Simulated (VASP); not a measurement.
# Te2Mo in VASP: further runs

Te2Mo is run at these levels: r2SCAN; tasks: single point.

All numbers are computed with VASP 6.6.1; they aren't measurements. Logs are shortened: lines on timing, memory, paths and dates and some standing lists are left out, and cuts for length are marked.

**1. The cell of the first run**

The cell holds a slab with vacuum, 3 atoms: a = 3.560 Å, b = 3.560 Å, c = 17.524 Å, α = 90.00°, β = 90.00°, γ = 120.00°.

**2. Single point, r2SCAN (atoms moved at random)**

POSCAR

```
Te2Mo
1.0
    3.5602328140      0.0000000000      0.0000000000
   -1.7801164070      3.0832520603      0.0000000000
    0.0000000000      0.0000000000     17.5240578200
Te Mo
2 1
Direct
    0.3120211470      0.6711749057      0.8926223569
    0.2667894050      0.6390927124      0.0989547803
    0.0878561147      0.0230657153      0.0084228628
```

INCAR.step1

```
SYSTEM = Te2Mo
PREC     = Accurate       ! precision mode
ENCUT    = 520            ! plane-wave cutoff, eV
ISMEAR   = 0              ! smearing method
SIGMA    = 0.05           ! smearing width, eV
LREAL    = .FALSE.        ! projectors in reciprocal space
LASPH    = .TRUE.         ! aspherical terms in the spheres
NELM     = 80             ! most SCF steps
NBANDS   = 20             ! bands
GGA      = PE             ! functional
ALGO     = Normal         ! electronic algorithm
EDIFF    = 1E-4           ! SCF threshold, eV
LWAVE    = .TRUE.         ! write WAVECAR
LCHARG   = .FALSE.        ! write CHGCAR
```

INCAR.step2

```
SYSTEM = Te2Mo
PREC     = Accurate       ! precision mode
ENCUT    = 520            ! plane-wave cutoff, eV
EDIFF    = 1E-6           ! SCF threshold, eV
ISMEAR   = 0              ! smearing method
SIGMA    = 0.05           ! smearing width, eV
LREAL    = .FALSE.        ! projectors in reciprocal space
LASPH    = .TRUE.         ! aspherical terms in the spheres
NELM     = 80             ! most SCF steps
ALGO     = Normal         ! electronic algorithm
ISIF     = 2              ! what is computed and relaxed
LWAVE    = .FALSE.        ! write WAVECAR
LCHARG   = .FALSE.        ! write CHGCAR
METAGGA  = R2SCAN         ! meta-GGA
LMIXTAU  = .TRUE.       
NBANDS   = 20             ! bands
ISTART   = 1
```

KPOINTS

```
Automatic mesh
0
G
  12 12 2
  0 0 0
```

Potentials or basis: VASP PAW PBE potentials, release 64 (Te, Mo_sv).

Run with:

```sh
cat potpaw_PBE.64/Te/POTCAR potpaw_PBE.64/Mo_sv/POTCAR > POTCAR
cp INCAR.step1 INCAR
mpirun -np 1 vasp_std > vasp.out
cp INCAR.step2 INCAR
mpirun -np 1 vasp_std > vasp.out
```

OUTCAR:

```text
SYSTEM = Te2Mo
   PREC = Accurate
   ENCUT = 520
   EDIFF = 1E-6
   ISMEAR = 0
   LREAL = .FALSE.
   LASPH = .TRUE.
   NELM = 80
   ISIF = 2
   METAGGA = R2SCAN
   ISTART = 1

 ion  position               nearest neighbor table
   1  0.312  0.671  0.893-   3 2.71   3 2.87   3 3.14   2 3.62
   2  0.267  0.639  0.099-   3 2.38   3 2.52   3 2.99   1 3.62
   3  0.088  0.023  0.008-   2 2.38   2 2.52   1 2.71   1 2.87   2 2.99   1 3.14

  LATTYP: Found a hexagonal cell.
 ALAT       =     3.5602328140
 C/A-ratio  =     4.9221662558

  Lattice vectors:

 A1 = (   3.5602328140,   0.0000000000,   0.0000000000)
 A2 = (  -1.7801164070,   3.0832520603,   0.0000000000)
 A3 = (   0.0000000000,   0.0000000000,  17.5240578200)

Analysis of symmetry for initial positions (statically):
=====================================================================
 Subroutine PRICEL returns:
 Original cell was already a primitive cell.

 Routine SETGRP: Setting up the symmetry group for a
 hexagonal supercell.

 Subroutine GETGRP returns: Found  1 space group operations
 (whereof  1 operations were pure point group operations)
 out of a pool of 24 trial point group operations.

The static configuration has the point symmetry C_1 .

Analysis of symmetry for dynamics (positions and initial velocities):
=====================================================================
 Subroutine PRICEL returns:
 Original cell was already a primitive cell.

 Routine SETGRP: Setting up the symmetry group for a
 hexagonal supercell.

 Subroutine GETGRP returns: Found  1 space group operations
 (whereof  1 operations were pure point group operations)
 out of a pool of 24 trial point group operations.

The dynamic configuration has the point symmetry C_1 .

 Subroutine INISYM returns: Found  1 space group operations
 (whereof  1 operations are pure point group operations),
 and found     1 'primitive' translations

----------------------------------------------------------------------------------------

                                     Primitive cell

  volume of cell :     192.3633

  direct lattice vectors                    reciprocal lattice vectors
     3.560232814  0.000000000  0.000000000     0.280880508  0.162166437  0.000000000
    -1.780116407  3.083252060  0.000000000     0.000000000  0.324332873  0.000000000
     0.000000000  0.000000000 17.524057820     0.000000000  0.000000000  0.057064409
[... 78 lines left out ...]
   ISTART =      1    job   : 0-new  1-cont  2-samecut
   ICHARG =      0    charge: 1-file 2-atom 10-const
   ISPIN  =      1    spin polarized calculation?
   LNONCOLLINEAR =      F non collinear calculations
   LSORBIT =      F    spin-orbit coupling
   LASPH  =      T    aspherical Exc in radial PAW
   ENCUT  =  520.0 eV  38.22 Ry    6.18 a.u.   6.62  6.62 32.58*2*pi/ulx,y,z
   NELM   =     80;   NELMIN=  2; NELMDL=  0     # of ELM steps
   EDIFF  = 0.1E-05   stopping-criterion for ELM
   LREAL  =      F    real-space projection
   EDIFFG = 0.1E-04   stopping-criterion for IOM
   NSW    =      0    number of steps for IOM
   IBRION =     -1    ionic relax: 0-MD 1-quasi-New 2-CG
   NFREE  =      0    steps in history (QN), initial steepest desc. (CG)
   ISIF   =      2    stress and relaxation
   ISYM   =      2    0-nonsym 1-usesym 2-fastsym
   POTIM  = 0.5000    time-step for ionic-motion
   TEBEG  =    0.0;   TEEND  =   0.0 temperature during run
   PSTRESS=    0.0 pullay stress
   NELECT =      26.0000    total number of electrons
   NUPDOWN=      -1.0000    fix difference up-down
   EMIN   =  10.00;   EMAX   =-10.00  energy-range for DOS
   EFERMI =   0.00;   METHOD = LEGACY
   ISMEAR =     0;   SIGMA  =   0.05  broadening in eV -4-tet -1-fermi 0-gaus
   EFERMI_NEDOS =   21; number of points for ismear=-14 and -15
   IALGO  =     38    algorithm
   IMIX   =      4    mixing-type and parameters
     AMIX     =   0.40;   BMIX     =  1.00
     AMIX_MAG =   1.60;   BMIX_MAG =  1.00
  volume/ion in A,a.u.               =      64.12       432.71
  Fermi-wavevector in a.u.,A,eV,Ry     =   0.840153  1.587660  9.603777  0.705858
  Thomas-Fermi vector in A             =   1.954489
   LORBIT       =      0    0 simple, 1 ext, 2 COOP (PROOUT), +10 PAW based schemes
   METAGGA = R2SCAN    functional components
   LHFCALC =     F    Hartree Fock is set to
   AEXX    =    0.0000 exact exchange contribution
   IVDW    =     0    specifies the selected vdW correction
   LEPSILON=     F    determine dielectric tensor
   LRPA    =     F    only Hartree local field effects (RPA)
 non-spin polarized calculation
 Gauss-broadening in eV      SIGMA  =   0.05
  energy-cutoff  :      520.00
  volume of cell :      192.36
 maximum number of plane-waves:      5262
   NGX = 13   NGY = 13   NGZ = 65

 number of electron      25.9999999 magnetization

 Free energy of the ion-electron system (eV)
  ---------------------------------------------------
  ext. energy  EPLUGINS =         0.00000000
  ---------------------------------------------------
  free energy    TOTEN  =       -75.99986321 eV

  energy without entropy =      -75.99986062  energy(sigma->0) =      -75.99986192

 E-fermi :   0.7330     XC(G=0):  -4.8036

 val. band max:        0.6204641177   @ k =   0.0000   0.5000   0.0000
 cond. band min:       0.8538692867   @ k =   0.0833   0.2500   0.0000
 fundamental gap:      0.2334051690
 Fermi energy:         0.7329551130

 k-point     1 :       0.0000    0.0000    0.0000
  band No.  band energies     occupation
      1     -62.5206      2.00000
      2     -36.0574      2.00000
      3     -35.9610      2.00000
      4     -35.7815      2.00000
      5     -13.1572      2.00000
      6     -12.1126      2.00000
[... 541 lines left out ...]
     19       6.1481      0.00000
     20       6.7150      0.00000

 [... further k-points ...]
[... 5 lines left out ...]
  --------------------------------------------------------------------------------------
  -------------------------------------------------------------------------------------
  Total        1.0683147      4.1118230      5.2057682     -3.8900668     -0.2008131      2.8516337
  in kB        8.8979035     34.2470275     43.3584055    -32.4000391     -1.6725558     23.7510176
  external PRESSURE =      28.8344455 kB  Pullay stress =       0.0000000 kB

 VOLUME and BASIS-vectors are now :
 -----------------------------------------------------------------------------
  energy-cutoff  :      520.00
  volume of cell :      192.36
      direct lattice vectors                 reciprocal lattice vectors
     3.560232814  0.000000000  0.000000000     0.280880508  0.162166437  0.000000000
    -1.780116407  3.083252060  0.000000000     0.000000000  0.324332873  0.000000000
     0.000000000  0.000000000 17.524057820     0.000000000  0.000000000  0.057064409

 POSITION                                       TOTAL-FORCE (eV/Angst)
 -----------------------------------------------------------------------------------
     -0.08390      2.06940     15.64237         1.335205      0.289549      1.051700
     -0.18783      1.97048      1.73409         3.505195      0.243849      4.633749
      0.27173      0.07112      0.14760        -4.840400     -0.533398     -5.685449
 -----------------------------------------------------------------------------------
    total drift:                               -0.000341      0.000126     -0.000024

  FREE ENERGIE OF THE ION-ELECTRON SYSTEM (eV)
  ---------------------------------------------------
  free  energy   TOTEN  =       -75.9998632125 eV

  energy  without entropy=      -75.9998606200  energy(sigma->0) =      -75.99986192
```

OUTCAR.step1:

```text
SYSTEM = Te2Mo
   PREC = Accurate
   ENCUT = 520
   ISMEAR = 0
   LREAL = .FALSE.
   LASPH = .TRUE.
[... 777 lines left out ...]
     -0.08390      2.06940     15.64237         1.278239      0.246670      0.842068
     -0.18783      1.97048      1.73409         3.411163      0.186999      4.758974
      0.27173      0.07112      0.14760        -4.689402     -0.433669     -5.601043
 -----------------------------------------------------------------------------------
    total drift:                                0.002118     -0.000411      0.001589

  FREE ENERGIE OF THE ION-ELECTRON SYSTEM (eV)
  ---------------------------------------------------
  free  energy   TOTEN  =       -16.3039450775 eV

  energy  without entropy=      -16.3038391888  energy(sigma->0) =      -16.30389213
```

Run time: 25 min. Hardware: 1 thread of Intel Xeon 6975P-C (Granite Rapids), shared host; peak memory 0.74 GiB.

What came out:

* Free energy: -75.9999 eV
* Largest force: 7.486 eV/Å
* Band gap on the k mesh: 0.23 eV (least direct gap 0.61 eV)

Forces in eV/Å, atoms in the order of the input:
```
Te   1.335  0.290  1.052
Te   3.505  0.244  4.634
Mo  -4.840 -0.533 -5.685
```

Caveat: the cell differs from its parent crystal (atoms moved at random); there is no dipole correction, which matters where the two faces differ; the PAW data sets were made with another functional, which shifts forces and pressure a little; spin-orbit coupling is left out, which moves the levels of the heavy elements.

**3. Single point, r2SCAN (atoms moved at random and the cell strained at random)**

POSCAR

```
Te2Mo
1.0
    3.5684149421     -0.0121721911     -0.0578520054
   -1.7947488978      3.1109631435      0.0250715692
   -0.2847571890     -0.0219071666     17.5677455470
Te Mo
2 1
Direct
    0.3485251944      0.7094168539      0.8949931235
    0.2165303983      0.5903077852      0.0869739661
    0.1016110740      0.0336086942      0.0180329104
```

INCAR.step1

```
ALGO = Normal
EDIFF = 1E-4
ENCUT = 520
GGA = PE
ISMEAR = 0
LASPH = True
LCHARG = False
LREAL = False
LWAVE = True
NBANDS = 20
NELM = 100
PREC = Accurate
SIGMA = 0.05
```

INCAR.step2

```
ALGO = Normal
EDIFF = 1E-6
ENCUT = 520
ISIF = 2
ISMEAR = 0
ISTART = 1
LASPH = True
LCHARG = False
LMIXTAU = True
LREAL = False
LWAVE = False
METAGGA = R2SCAN
NBANDS = 20
NELM = 100
PREC = Accurate
SIGMA = 0.05
```

KPOINTS

```
k-points
0
Gamma
  12 12 2
```

Potentials or basis: VASP PAW PBE potentials, release 64 (Te, Mo_sv).

Run with:

```sh
cat potpaw_PBE.64/Te/POTCAR potpaw_PBE.64/Mo_sv/POTCAR > POTCAR
cp INCAR.step1 INCAR
mpirun -np 1 vasp_std > vasp.out
cp INCAR.step2 INCAR
mpirun -np 1 vasp_std > vasp.out
```

It took 1.5 h on 1 thread of Intel Xeon 8259CL, shared host; peak memory 0.75 GiB.

Results (log left out):

* Free energy: -72.4160 eV
* Largest force: 12.737 eV/Å
* Band gap on the k mesh: zero (bands 13 and 14 overlap by 1.23 eV)

Forces on the atoms (eV/Å):
```
Te    0.709   0.142   0.699
Te    3.901   1.419  11.072
Mo   -4.610  -1.561 -11.771
```

Levels at points of the mesh, in eV from the Fermi level:
| k point | band 10 | band 11 | band 12 | band 13 | band 14 | band 15 | band 16 | band 17 |
| --- | --- | --- | --- | --- | --- | --- | --- | --- |
| (0.00, 0.00, 0.00) | -2.65 | -2.09 | -0.71 | 0.77 | 1.14 | 1.73 | 2.13 | 3.81 |
| (0.50, 0.00, 0.00) | -4.80 | -2.44 | -0.85 | 0.35 | 0.58 | 1.89 | 2.22 | 3.62 |
| (0.00, 0.50, 0.00) | -3.01 | -2.41 | -1.73 | -0.75 | 0.33 | 1.02 | 1.27 | 2.91 |
| (0.50, 0.50, 0.00) | -3.18 | -2.34 | -1.80 | -0.74 | 0.20 | 1.01 | 1.80 | 2.94 |
| (0.00, 0.00, 0.50) | -2.65 | -2.09 | -0.71 | 0.77 | 1.14 | 1.73 | 2.13 | 3.99 |
| (0.50, 0.00, 0.50) | -4.80 | -2.44 | -0.85 | 0.35 | 0.58 | 1.89 | 2.22 | 3.62 |
| (0.00, 0.50, 0.50) | -3.01 | -2.41 | -1.73 | -0.75 | 0.33 | 1.02 | 1.27 | 2.91 |
| (0.50, 0.50, 0.50) | -3.18 | -2.34 | -1.80 | -0.74 | 0.20 | 1.01 | 1.80 | 2.94 |

Caveat: the cell differs from its parent crystal (atoms moved at random and the cell strained at random); there is no dipole correction, which matters where the two faces differ; the PAW data sets were made with another functional, which shifts forces and pressure a little; spin-orbit coupling is left out, which moves the levels of the heavy elements.
